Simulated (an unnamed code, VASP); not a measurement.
# Two plane-wave programs on CuO

```
CELL_PARAMETERS angstrom
4.16094 0.00000 0.00000
0.00000 4.16094 0.00000
0.00000 0.00000 3.88764
ATOMIC_POSITIONS crystal
Cu 0.50000 0.00000 0.50000
Cu 0.00000 0.50000 0.50000
Cu 0.00000 0.00000 0.00000
O 0.00000 0.00000 0.50000
O 0.50000 0.00000 0.00000
O 0.00000 0.50000 0.00000
```

Alike in both runs: task relaxation of cell and atoms; functional LDA; k mesh 7 × 7 × 7; occupations fermi-dirac, width 0.05 eV; no spin polarisation.

|  | VASP | unnamed code |
| --- | --- | --- |
| version | VASP 6.6.1 | unnamed code |
| potentials or method | VASP PAW LDA potentials, release 64 (Cu, O) | unnamed-code PAW |
| plane-wave cutoff (eV) | 600 | 420 |
| valence electrons in the cell | 51 | 75 |

The unnamed code gave:

```
gap on the k mesh at the Fermi level, each at its own relaxed structure (eV)  : none
relaxed volume (Å³/atom)                                                      : 10.37
relaxed length of the cell vector where the two differ most in proportion (Å) : 3.807
```

**Question.** What did VASP give for the same quantities?

**Answer.** gap on the k mesh at the Fermi level, each at its own relaxed structure (eV): none; relaxed volume (Å³/atom): 10.39; relaxed length of the cell vector where the two differ most in proportion (Å): 3.818.

LDA's correlation is that of Perdew and Zunger in VASP and of Perdew and Wang (1992) in the unnamed code. A gap of «none» marks a metal or a gap that the smearing closes. VASP's potentials hold 51 valence electrons a cell and the unnamed code's 75, so a difference there can come from the potentials and not from the codes.

Noted on the unnamed code's run: the plane-wave basis is chosen anew once the cell has moved, so the energies of steps on either side of that aren't comparable.

Cost of the runs:

|  | VASP | unnamed code |
| --- | --- | --- |
| wall time | not given | 32 s |
| run on | 1 core | 2 threads |
| processor | virtual AMD Turin | AMD EPYC 7R13 (Zen 3) |
| launch command | `mpirun -np 1 vasp_std > vasp.out` | `dft run input.yaml --threads 2 --pin off --max-ram 5632MiB --backend cpu --events-out ev --progress --plain --runs-dir out` |

Each time is that of a single run on a host shared with other jobs, which can slow it. The unnamed code's time covers its whole relaxation, of 8 steps. The unnamed code was a development build.
